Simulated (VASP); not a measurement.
# AgBr in VASP: notebook, part 2 of 2

VASP 6.6.1.

### Step 3. Single point, PBEsol

This run uses another cell than the first one, of 22.84 Å³/atom.

The input, INCAR:

```
SYSTEM = AgBr
PREC = Accurate ; ENCUT = 500
EDIFF = 1E-6 ; ISMEAR = -1
SIGMA = 0.02 ; LREAL = .False.
LASPH = .True. ; NELM = 120
ALGO = Normal ; ISIF = 2
LWAVE = .False. ; LCHARG = .False.
GGA = PS ; NBANDS = 26
GGA_COMPAT = .False.
```

The input, KPOINTS:

```
Automatic mesh
0
Gamma
  6 6 4
  0 0 0
```

The input, POSCAR:

```
AgBr
1.0
    4.0135155786      0.0000000000      0.0406003336
    0.0000000000      4.0133936860      0.0000000000
   -0.0566464988      0.0000000000      5.6715687230
Ag Br
2 2
Direct
    0.7499797932      0.7500000000      0.7499843163
    0.2500202068      0.2500000000      0.2500156837
    0.2499892730      0.2500000000      0.7500044475
    0.7500107270      0.7500000000      0.2499955525
```

Potentials or basis: VASP PAW PBE potentials, release 64 (Ag, Br).

The run is started by

```sh
$ cat potpaw_PBE.64/Ag/POTCAR potpaw_PBE.64/Br/POTCAR > POTCAR
$ mpirun -np 1 vasp_std > vasp.out
```

OUTCAR:

```text
SYSTEM = AgBr
   PREC = Accurate
   ENCUT = 500
   EDIFF = 1E-6
   ISMEAR = -1
   LREAL = .False.
   LASPH = .True.
   NELM = 120
   ISIF = 2
   GGA = PS

 ion  position               nearest neighbor table
   1  0.750  0.750  0.750-   4 2.84   4 2.84   3 2.84   3 2.84   3 2.84   3 2.84
   2  0.250  0.250  0.250-   3 2.84   3 2.84   4 2.84   4 2.84   4 2.84   4 2.84
   3  0.250  0.250  0.750-   2 2.84   2 2.84   1 2.84   1 2.84   1 2.84   1 2.84
   4  0.750  0.750  0.250-   1 2.84   1 2.84   2 2.84   2 2.84   2 2.84   2 2.84

  LATTYP: Found a simple monoclinic cell.
 ALAT       =     4.0137209279
 B/A-ratio  =     0.9999184692
 C/A-ratio  =     1.4131155865
 COS(beta)  =    -0.0001280891

  Lattice vectors:

 A1 = (   4.0135155786,   0.0000000000,   0.0406003336)
 A2 = (   0.0000000000,  -4.0133936860,   0.0000000000)
 A3 = (   0.0566464988,   0.0000000000,  -5.6715687230)

Analysis of symmetry for initial positions (statically):
=====================================================================
 Subroutine PRICEL returns:
 Original cell was already a primitive cell.

 Routine SETGRP: Setting up the symmetry group for a
[... 175 lines left out ...]

 val. band max:        3.9352985830   @ k =   0.5000   0.0000   0.5000
 cond. band min:       4.4307592409   @ k =   0.0000   0.0000   0.0000
 fundamental gap:      0.4954606579
 Fermi energy:         4.2034956612

 k-point     1 :       0.0000    0.0000    0.0000
  band No.  band energies     occupation
      1     -11.4113      2.00000
      2     -10.8742      2.00000
      3      -0.6811      2.00000
      4       0.6420      2.00000
      5       0.8768      2.00000
      6       0.8775      2.00000
[... 685 lines left out ...]
     25      12.3614      0.00000
     26      12.7995      0.00000

 [... further k-points ...]

------------------------ aborting loop because EDIFF is reached ----------------------------------------

  FORCE on cell =-STRESS in cart. coord.  units (eV):
  Direction    XX          YY          ZZ          XY          YZ          ZX
  --------------------------------------------------------------------------------------
  -------------------------------------------------------------------------------------
  Total       -0.0258934     -0.0252772     -0.0260006      0.0000000      0.0000000     -0.0005138
  in kB       -0.4540621     -0.4432567     -0.4559423      0.0000000      0.0000000     -0.0090093
  external PRESSURE =      -0.4510871 kB  Pullay stress =       0.0000000 kB

 VOLUME and BASIS-vectors are now :
 -----------------------------------------------------------------------------
  energy-cutoff  :      500.00
  volume of cell :       91.37
      direct lattice vectors                 reciprocal lattice vectors
     4.013515579  0.000000000  0.040600334     0.249132950  0.000000000  0.002488290
     0.000000000  4.013393686  0.000000000     0.000000000  0.249165688  0.000000000
    -0.056646499  0.000000000  5.671568723    -0.001783436  0.000000000  0.176300248

 POSITION                                       TOTAL-FORCE (eV/Angst)
 -----------------------------------------------------------------------------------
      2.96757      3.01005      4.28404         0.000049      0.000000      0.000125
      0.98930      1.00335      1.42813        -0.000049      0.000000     -0.000125
      0.96085      1.00335      4.26385        -0.000027      0.000000      0.000077
      2.99602      3.01005      1.44832         0.000027      0.000000     -0.000077
 -----------------------------------------------------------------------------------
    total drift:                                0.000000      0.000000      0.000000

  FREE ENERGIE OF THE ION-ELECTRON SYSTEM (eV)
  ---------------------------------------------------
  free  energy   TOTEN  =       -11.3955663394 eV

  energy  without entropy=      -11.3955662519  energy(sigma->0) =      -11.39556630
```

OSZICAR:

```text
N       E                     dE             d eps       ncg     rms          rms(c)
DAV:   1     0.220695971486E+03    0.22070E+03   -0.16686E+04  2912   0.123E+03
DAV:   2    -0.285934326730E+00   -0.22098E+03   -0.21108E+03  3356   0.266E+02
DAV:   3    -0.115574654776E+02   -0.11272E+02   -0.11186E+02  3450   0.605E+01
DAV:   4    -0.116538082551E+02   -0.96343E-01   -0.96252E-01  3196   0.603E+00
DAV:   5    -0.116544678775E+02   -0.65962E-03   -0.65960E-03  3202   0.506E-01    0.984E+00
DAV:   6    -0.114007069511E+02    0.25376E+00   -0.69604E-01  3002   0.874E+00    0.640E+00
DAV:   7    -0.113975955061E+02    0.31114E-02   -0.15096E-01  2984   0.212E+00    0.202E+00
DAV:   8    -0.113957513843E+02    0.18441E-02   -0.11280E-02  3014   0.103E+00    0.323E-01
DAV:   9    -0.113955466584E+02    0.20473E-03   -0.22465E-03  3140   0.415E-01    0.383E-02
DAV:  10    -0.113955584835E+02   -0.11825E-04   -0.55214E-05  3040   0.821E-02    0.223E-02
DAV:  11    -0.113955670566E+02   -0.85731E-05   -0.16376E-05  3004   0.311E-02    0.135E-02
DAV:  12    -0.113955663394E+02    0.71712E-06   -0.85683E-07  1778   0.111E-02
   1 F= -.11395566E+02 E0= -.11395566E+02  d E =-.875792E-07
```

stdout:

```text
POSCAR found type information on POSCAR AgBr
 POSCAR found :  2 types and       4 ions
 scaLAPACK will be used
 -----------------------------------------------------------------------------
|                                                                             |
|                                                                             |
|     You enforced a specific xc type in the INCAR file but a different       |
|     I HOPE YOU KNOW WHAT YOU ARE DOING!                                     |
|                                                                             |
 -----------------------------------------------------------------------------

 LDA part: xc-table for (Slater+PW92), standard interpolation
 POSCAR, INCAR and KPOINTS ok, starting setup
 FFT: planning ... GRIDC
 FFT: planning ... GRID_SOFT
 FFT: planning ... GRID
 WAVECAR not read
 entering main loop
```

Wall time 93 s (1 thread of Oxide Virtual Turin-like, shared host); peak memory 0.22 GiB.

Results:

```yaml
Free_energy: -11.3956 eV
Pressure: 0.0 GPa
Band_gap_on_the_k_mesh: 0.50 eV
```

Levels at points of the mesh, in eV from the valence-band top:
```tsv
k point	band 15	band 16	band 17	band 18	band 19	band 20	band 21	band 22
(0.00, 0.00, 0.00)	-2.40	-2.08	-2.08	-2.08	0.50	1.39	6.84	9.05
(0.50, 0.00, 0.00)	-2.00	-2.00	-0.12	-0.12	4.87	4.87	5.10	5.10
(0.00, 0.50, 0.00)	-2.00	-2.00	-0.12	-0.12	4.87	4.87	5.10	5.10
(0.50, 0.50, 0.00)	-2.52	-2.52	-2.40	-2.40	1.39	1.39	6.84	6.84
(0.00, 0.00, 0.50)	-1.99	-1.99	-1.77	-1.77	3.25	3.25	6.54	6.54
(0.50, 0.00, 0.50)	0.00	0.00	0.00	0.00	3.44	3.44	6.56	6.56
(0.00, 0.50, 0.50)	0.00	0.00	0.00	0.00	3.44	3.44	6.56	6.56
(0.50, 0.50, 0.50)	-2.43	-2.43	-1.67	-1.67	3.75	3.75	7.00	7.00
```

Caveat: semilocal functionals underestimate gaps, and a narrow one can read as zero; the PAW data sets were made with another functional, which shifts forces and pressure a little. A k mesh can miss the band edges.

### Step 4. Single point, LDA

This run uses another cell than the first one, of 24.21 Å³/atom.

The input, INCAR:

```
SYSTEM = AgBr
PREC = Accurate
ENCUT = 500
EDIFF = 1E-6
ISMEAR = 0
SIGMA = 0.01
LREAL = .False.
LASPH = .True.
NELM = 120
ALGO = Normal
ISIF = 2
LWAVE = .False.
LCHARG = .False.
GGA = CA
NBANDS = 26
GGA_COMPAT = .False.
```

KPOINTS is that of step 3.

The input, POSCAR:

```
AgBr
1.0
    4.0921162106      0.0000000000      0.0414619171
    0.0000000000      4.0919047452      0.0000000000
   -0.0576709922      0.0000000000      5.7835259946
Ag Br
2 2
Direct
    0.7499714259      0.7500000000      0.7499778862
    0.2500285741      0.2500000000      0.2500221138
    0.2499845032      0.2500000000      0.7500035515
    0.7500154968      0.7500000000      0.2499964485
```

Potentials or basis: VASP PAW LDA potentials, release 64 (Ag, Br).

The run is started by

```sh
$ cat potpaw_LDA.64/Ag/POTCAR potpaw_LDA.64/Br/POTCAR > POTCAR
$ mpirun -np 1 vasp_std > vasp.out
```

Run time: 66 s. Hardware: 1 thread of Oxide Virtual Turin-like, shared host; peak memory 0.2 GiB.

Results (log left out):

```yaml
Free_energy: -12.6556 eV
Pressure: -5.0 GPa
Band_gap_on_the_k_mesh: 0.41 eV
```

Levels at points of the mesh, in eV from the valence-band top:
```
           k point  band 15  band 16  band 17  band 18  band 19  band 20  band 21  band 22
(0.00, 0.00, 0.00)    -2.29    -1.85    -1.85    -1.84     0.41     1.42     6.96     8.75
(0.50, 0.00, 0.00)    -1.85    -1.85    -0.10    -0.10     4.72     4.72     5.00     5.00
(0.00, 0.50, 0.00)    -1.85    -1.85    -0.10    -0.10     4.72     4.72     5.00     5.00
(0.50, 0.50, 0.00)    -2.37    -2.37    -2.29    -2.29     1.42     1.42     6.96     6.96
(0.00, 0.00, 0.50)    -1.81    -1.81    -1.68    -1.68     3.07     3.07     6.47     6.47
(0.50, 0.00, 0.50)     0.00     0.00     0.00     0.00     3.56     3.56     6.26     6.26
(0.00, 0.50, 0.50)     0.00     0.00     0.00     0.00     3.56     3.56     6.26     6.26
(0.50, 0.50, 0.50)    -2.26    -2.26    -1.53    -1.53     3.59     3.59     6.91     6.91
```

Caveat: the cell stands under tension; semilocal functionals underestimate gaps, and a narrow one can read as zero.

### Step 5. Relaxation of cell and atoms, PBEsol

This run uses another cell than the first one, of 24.93 Å³/atom.

The input, INCAR:

```
SYSTEM = AgBr
PREC = Accurate
ENCUT = 500
EDIFF = 1E-7
ISMEAR = -1
SIGMA = 0.02
LREAL = .False.
LASPH = .True.
NELM = 120
ALGO = Normal
ISIF = 3
LWAVE = .False.
LCHARG = .False.
GGA = PS
IBRION = 2
NSW = 80
EDIFFG = -0.005
GGA_COMPAT = .False.
NELMIN = 4
```

KPOINTS is that of step 4.

The input, POSCAR:

```
AgBr
1.0
    4.1324675104      0.0000000000      0.0422444071
    0.0000000000      4.1317767865      0.0000000000
   -0.0576995955      0.0000000000      5.8393724121
Ag Br
2 2
Direct
    0.7498190468      0.7500000000      0.7499454562
    0.2501809532      0.2500000000      0.2500545438
    0.2497690821      0.2500000000      0.7500045594
    0.7502309179      0.7500000000      0.2499954406
```

Potentials or basis: VASP PAW PBE potentials, release 64 (Ag, Br).

The run is started by

```sh
$ cat potpaw_PBE.64/Ag/POTCAR potpaw_PBE.64/Br/POTCAR > POTCAR
$ mpirun -np 1 vasp_std > vasp.out
```

Wall time 3 min (1 thread of Oxide Virtual Turin-like, shared host); peak memory 0.24 GiB.

Results (log left out):

* Free energy: -11.3975 eV
* Relaxed volume: 22.82 Å³/atom
* Relaxed cell: a = 4.013 Å, b = 4.012 Å, c = 5.670 Å, α = 90.00°, β = 89.98°, γ = 90.00°
* Space group after relaxing (to 0.1 Å): Fm-3m (No. 225)
* Energy gained by relaxing: 26.4 meV/atom
* Ionic steps: 3
* Pressure after relaxing: 0.0 GPa
* Band gap on the k mesh: 0.50 eV

The path:
```tsv
step	energy change (eV)	largest force (eV/Å)	pressure (GPa)	volume (Å³)
1	0.0000	0.0011	-3.65	99.71
2	-0.1051	0.0012	-0.26	91.74
3	-0.1055	0.0012	-0.01	91.29
```

Final structure:
```xyz
4
Lattice="4.0127 0.0000 0.0409 0.0000 4.0122 0.0000 -0.0562 0.0000 5.6698" Properties=species:S:1:pos:R:3 pbc="T T T"
Ag    2.9667    3.0091    4.2827
Ag    0.9899    1.0030    1.4280
Br    0.9602    1.0030    4.2626
Br    2.9964    3.0091    1.4481
```

Levels at points of the mesh, in eV from the valence-band top:
| k point | band 16 | band 17 | band 18 | band 19 | band 20 | band 21 |
| --- | --- | --- | --- | --- | --- | --- |
| (0.00, 0.00, 0.00) | -2.08 | -2.08 | -2.08 | 0.50 | 1.39 | 6.83 |
| (0.50, 0.00, 0.00) | -2.01 | -0.12 | -0.12 | 4.87 | 4.87 | 5.10 |
| (0.00, 0.50, 0.00) | -2.01 | -0.12 | -0.12 | 4.87 | 4.87 | 5.10 |
| (0.50, 0.50, 0.00) | -2.53 | -2.40 | -2.40 | 1.39 | 1.39 | 6.84 |
| (0.00, 0.00, 0.50) | -1.99 | -1.78 | -1.77 | 3.25 | 3.25 | 6.54 |
| (0.50, 0.00, 0.50) | -0.01 | 0.00 | 0.00 | 3.44 | 3.44 | 6.56 |
| (0.00, 0.50, 0.50) | -0.01 | 0.00 | 0.00 | 3.44 | 3.44 | 6.55 |
| (0.50, 0.50, 0.50) | -2.44 | -1.68 | -1.68 | 3.76 | 3.76 | 7.00 |

Caveat: semilocal functionals underestimate gaps, and a narrow one can read as zero; the PAW data sets were made with another functional, which shifts forces and pressure a little.

### Step 6. Relaxation of cell and atoms, LDA

This run uses another cell than the first one, of 24.93 Å³/atom.

The input, INCAR:

```
PREC     = Accurate       # precision mode
ENCUT    = 500            # plane-wave cutoff, eV
EDIFF    = 1E-7           # SCF threshold, eV
ISMEAR   = -1             # smearing method
SIGMA    = 0.02           # smearing width, eV
LREAL    = F              # projectors in reciprocal space
LASPH    = T              # aspherical terms in the spheres
NELM     = 120            # most SCF steps
ALGO     = Normal         # electronic algorithm
ISIF     = 3              # what is computed and relaxed
LWAVE    = F              # write WAVECAR
LCHARG   = F              # write CHGCAR
GGA      = CA             # functional
IBRION   = 2              # ionic algorithm
NSW      = 80             # ionic steps
EDIFFG   = -0.005         # ionic threshold
GGA_COMPAT= F            
NELMIN   = 4
```

The input, KPOINTS:

```
Automatic mesh
0
Gamma
  6 6 4
```

POSCAR is that of step 5.

Potentials or basis: VASP PAW LDA potentials, release 64 (Ag, Br).

The run is started by

```sh
$ cat potpaw_LDA.64/Ag/POTCAR potpaw_LDA.64/Br/POTCAR > POTCAR
$ mpirun -np 1 vasp_std > vasp.out
```

It took 2.4 min on 1 thread of Oxide Virtual Turin-like, shared host; peak memory 0.21 GiB.

It converged, with:

* Free energy: -12.8258 eV
* Relaxed volume: 21.79 Å³/atom
* Relaxed cell: a = 3.952 Å, b = 3.951 Å, c = 5.583 Å, α = 90.00°, β = 89.98°, γ = 90.00°
* Space group after relaxing (to 0.1 Å): Fm-3m (No. 225)
* Energy gained by relaxing: 67.0 meV/atom
* Ionic steps: 3
* Pressure after relaxing: 0.0 GPa
* Band gap on the k mesh: 0.41 eV

Step by step:
```csv
step,energy change (eV),largest force (eV/Å),pressure (GPa),volume (Å³)
1,0.0000,0.0011,-5.95,99.71
2,-0.2679,0.0014,0.16,86.95
3,-0.2681,0.0014,0.00,87.17
```

Final structure:
```
CELL_PARAMETERS angstrom
3.95139 0.00000 0.04029
0.00000 3.95086 0.00000
-0.05532 0.00000 5.58291
ATOMIC_POSITIONS crystal
Ag 0.74982 0.75000 0.74995
Ag 0.25018 0.25000 0.25005
Br 0.24978 0.25000 0.75000
Br 0.75022 0.75000 0.25000
```

Levels at points of the mesh, in eV from the valence-band top:
```
           k point  band 14  band 15  band 16  band 17  band 18  band 19  band 20  band 21  band 22
(0.00, 0.00, 0.00)    -2.74    -2.58    -2.24    -2.24    -2.24     0.41     1.18     6.78     9.19
(0.50, 0.00, 0.00)    -2.33    -2.17    -2.17    -0.13    -0.13     4.75     4.75     5.18     5.18
(0.00, 0.50, 0.00)    -2.34    -2.17    -2.17    -0.13    -0.13     4.75     4.75     5.18     5.18
(0.50, 0.50, 0.00)    -2.74    -2.74    -2.74    -2.58    -2.58     1.18     1.18     6.78     6.78
(0.00, 0.00, 0.50)    -2.15    -2.15    -2.15    -1.92    -1.92     3.27     3.27     6.48     6.48
(0.50, 0.00, 0.50)    -2.48    -0.01    -0.01     0.00     0.00     3.26     3.26     6.41     6.42
(0.00, 0.50, 0.50)    -2.48    -0.01    -0.01     0.00     0.00     3.26     3.26     6.40     6.40
(0.50, 0.50, 0.50)    -2.64    -2.64    -2.64    -1.86    -1.86     3.76     3.76     6.94     6.94
```

Caveat: semilocal functionals underestimate gaps, and a narrow one can read as zero. A k mesh can miss the band edges.

### Step 7. Overview

| task | level | potentials or basis | cell | smearing | gap on the mesh (eV) | pressure (GPa) | relaxed volume (Å³/atom) |
| --- | --- | --- | --- | --- | --- | --- | --- |
| single point | LDA | VASP PAW LDA potentials, release 64 (Ag, Br) | a = 3.950, b = 3.950, c = 5.582 Å, 4 atoms, atomic positions A | fermi-dirac 0.02 eV | 0.41 | 0.1 | - |
| single point | PBEsol | VASP PAW PBE potentials, release 64 (Ag, Br) | a = 4.014, b = 4.013, c = 5.672 Å, 4 atoms, atomic positions A | fermi-dirac 0.02 eV | 0.50 | 0.0 | - |
| single point | LDA | VASP PAW LDA potentials, release 64 (Ag, Br) | a = 4.092, b = 4.092, c = 5.784 Å, 4 atoms, atomic positions A | gaussian 0.01 eV | 0.41 | -5.0 | - |
| relaxation of cell and atoms | PBEsol | VASP PAW PBE potentials, release 64 (Ag, Br) | relaxed from a = 4.133, b = 4.132, c = 5.840 Å, 4 atoms, atomic positions B | fermi-dirac 0.02 eV | 0.50 | 0.0 | 22.82 |
| relaxation of cell and atoms | LDA | VASP PAW LDA potentials, release 64 (Ag, Br) | relaxed from a = 4.133, b = 4.132, c = 5.840 Å, 4 atoms, atomic positions B | fermi-dirac 0.02 eV | 0.41 | 0.0 | 21.79 |

Alike in all rows: no spin polarisation; k mesh 6 × 6 × 4; cutoff (eV) 500.

Caveats: semilocal functionals underestimate gaps, and a narrow one can read as zero; the PAW data sets were made with another functional, which shifts forces and pressure a little (at least some runs); the cell stands under tension (at least some runs).

Absolute energies hang on the potentials; compare differences alone.
